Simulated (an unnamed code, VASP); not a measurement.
**La6AgSb2 in VASP and in the unnamed code**

Contents of POSCAR:

```
La6AgSb2
1.0
    8.4840800000      0.0000000000      0.0000000000
   -4.2420400000      7.3474340000      0.0000000000
    0.0000000000      0.0000000000      4.3605970000
La Ag Sb
6 1 2
Direct
    0.2360000000      0.0000000000      0.0000000000
    0.7640000000      0.7640000000      0.0000000000
    0.0000000000      0.2360000000      0.0000000000
    0.5970000000      0.0000000000      0.5000000000
    0.4030000000      0.4030000000      0.5000000000
    0.0000000000      0.5970000000      0.5000000000
    0.0000000000      0.0000000000      0.5000000000
    0.3333000000      0.6667000000      0.0000000000
    0.6667000000      0.3333000000      0.0000000000
```

INCAR.step1

```
ALGO = Normal
EDIFF = 1E-4
ENCUT = 520
GGA = PE
ISMEAR = -1
LASPH = True
LCHARG = False
LREAL = False
LWAVE = True
NBANDS = 54
NELM = 60
PREC = Accurate
SIGMA = 0.0978
```

The input INCAR.step2:

```
ALGO = Normal
EDIFF = 1E-7
ENCUT = 520
ISIF = 2
ISMEAR = -1
ISTART = 1
LASPH = True
LCHARG = False
LMIXTAU = True
LREAL = False
LWAVE = False
METAGGA = R2SCAN
NBANDS = 54
NELM = 60
PREC = Accurate
SIGMA = 0.0978
```

The input KPOINTS:

```
k-points
0
Gamma
  3 3 4
```

Input for the unnamed code:

```yaml
crystal:
  lattice:
    - [8.48408, 0.0, 0.0]
    - [-4.24204, 7.347434, 0.0]
    - [0.0, 0.0, 4.360597]
  atoms:
    - { symbol: La, position: [0.236, 0.0, 0.0] }
    - { symbol: La, position: [0.764, 0.764, 0.0] }
    - { symbol: La, position: [0.0, 0.236, 0.0] }
    - { symbol: La, position: [0.597, 0.0, 0.5] }
    - { symbol: La, position: [0.403, 0.403, 0.5] }
    - { symbol: La, position: [0.0, 0.597, 0.5] }
    - { symbol: Ag, position: [0.0, 0.0, 0.5] }
    - { symbol: Sb, position: [0.3333, 0.6667, 0.0] }
    - { symbol: Sb, position: [0.6667, 0.3333, 0.0] }
  symmetry: { tolerance: 0.0003 }
kpoints:
  mp_grid: { grid: [3, 3, 4], shift: [0, 0, 0] }
magnetization:
  spin_polarized: false
scf:
  occupations: { method: fermi_dirac, width: 0.0978 }
hamiltonian:
  pseudopotentials: { kind: paw }
  xc: r2scan
basis:
  ecutwfc: 500
output:
  forces: true
  stress: true
  eigenvalues: true
  write_density: true
  write_potential: true
  elf: true
  volumetric_format: npy
```

Alike in both runs: task single point; functional r2SCAN; k mesh 3 × 3 × 4; occupations fermi-dirac, width 0.0978 eV; no spin polarisation.

|  | VASP | unnamed code |
| --- | --- | --- |
| version | VASP 6.6.1 | unnamed code |
| potentials or method | VASP PAW PBE potentials, release 64 (La, Ag, Sb) | PAW plane waves |
| plane-wave cutoff (eV) | 520 | 500 |
| valence electrons in the cell | 87 | 115 |

The unnamed code gave:

| Property | Result |
| --- | --- |
| gap on the k mesh at the Fermi level (eV) | none |
| pressure (GPa) | 4.5 |
| traceless stress, the component that is largest in VASP (GPa) | 0.70 |
| rms of the force components (eV/Å) | 0.398 |

Task: Estimate VASP's values.

Result: gap on the k mesh at the Fermi level (eV): none; pressure (GPa): 4.5; traceless stress, the component that is largest in VASP (GPa): 0.67; rms of the force components (eV/Å): 0.398.

VASP's potentials were made for PBE, not for r2SCAN. Atom by atom the forces differ by 0.003 eV/Å (rms over components). A gap of «none» marks a metal or a gap that the smearing closes. VASP's potentials hold 87 valence electrons a cell and the unnamed code's 115, so a difference there can come from the potentials and not from the codes. The unnamed code's warnings: structure snapped to symmetry.

The k mesh is coarse, so the values compare programs but aren't converged. Neither program's run includes spin-orbit coupling.

How long it took:

|  | VASP | unnamed code |
| --- | --- | --- |
| wall time | not given | 67 s |
| run on | 1 core | 1 thread |
| processor | Intel Xeon Platinum 8488C (Sapphire Rapids) | Arm Neoverse V1 |
| launch command | `mpirun -np 1 vasp_std > vasp.out` | `dft run input.yaml --threads 1 --pin off --max-ram 2560MiB --backend cpu --events-out ev --progress --plain --runs-dir out` |

Each time is that of a single run on a shared host, so it is rough. A time includes anything else that the run computed. The unnamed code was a development build.
